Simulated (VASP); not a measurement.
Write the native input for VASP 6.6.1 that does the following.

```
Task                   : relaxation of cell and atoms
Functional             : PBE
Potentials or basis    : VASP PAW PBE potentials, release 64 (Ti_sv, Br)
Cutoff                 : 600 eV
k mesh                 : 4 × 4 × 6
Occupations            : gaussian, width 0.1 eV
Spin                   : collinear spin
Starting moments       : [1.0, 0.0] μB
Dipole correction      : no
Further INCAR settings : ALGO = Normal; EDIFF = 1e-06; IBRION = 2; EDIFFG = -0.04; NSW = 90; ISIF = 3
```

The structure of TiBr lies in POSCAR:

```
TiBr
1.0
    4.1136656600      0.0000000000      0.0000000000
    0.0000000000      4.1136656600      0.0000000000
    0.0000000000      0.0000000000      3.2782403500
Ti Br
1 1
Direct
    0.0000000000      0.0000000000      0.0000000000
    0.5000000000      0.5000000000      0.5000000000
```

The cell was generated, and may not be a known phase.

The input as run:

INCAR

```
PREC = Accurate ; ENCUT = 600
EDIFF = 1E-6 ; ISMEAR = 0
SIGMA = 0.1 ; LREAL = F
LASPH = T ; NELM = 150
ALGO = Normal ; ISIF = 3
LWAVE = F ; LCHARG = F
ISPIN = 2 ; MAGMOM = 1 0
LORBIT = 11 ; LMAXMIX = 4
GGA = PE ; IBRION = 2
NSW = 90 ; EDIFFG = -0.04
```

KPOINTS

```
Automatic mesh
0
Gamma
  4 4 6
```

Potentials or basis: VASP PAW PBE potentials, release 64 (Ti_sv, Br).

The run is started by

```bash
$ cat potpaw_PBE.64/Ti_sv/POTCAR potpaw_PBE.64/Br/POTCAR > POTCAR
$ mpirun -np 1 vasp_std > vasp.out
```

Results of the run:

```yaml
Relaxed_volume: 17.61 Å³/atom
Relaxed_cell: a = 3.291 Å, b = 3.291 Å, c = 3.251 Å, α = 90.00°, β = 90.00°, γ = 90.00°
Space_group_after_relaxing_to_0.1_Å: Pm-3m (No. 221)
Energy_gained_by_relaxing: 436.4 meV/atom
Ionic_steps: 8
Pressure_after_relaxing: 0.0 GPa
Net_moment: 0.01 μB per cell
Valence_electrons_inside_the_program's_atomic_spheres: Ti 10.22; Br 4.90
```

Caveat: the k points lie up to 0.48 Å⁻¹ apart in the final cell; the volume moved by over 15 % at a fixed basis, so the end points are rough.

Wall time 2.6 min on 1 thread of Intel(R) Xeon(R) 6975P-C (Granite Rapids), with other jobs on the host, peak memory 0.25 GiB.
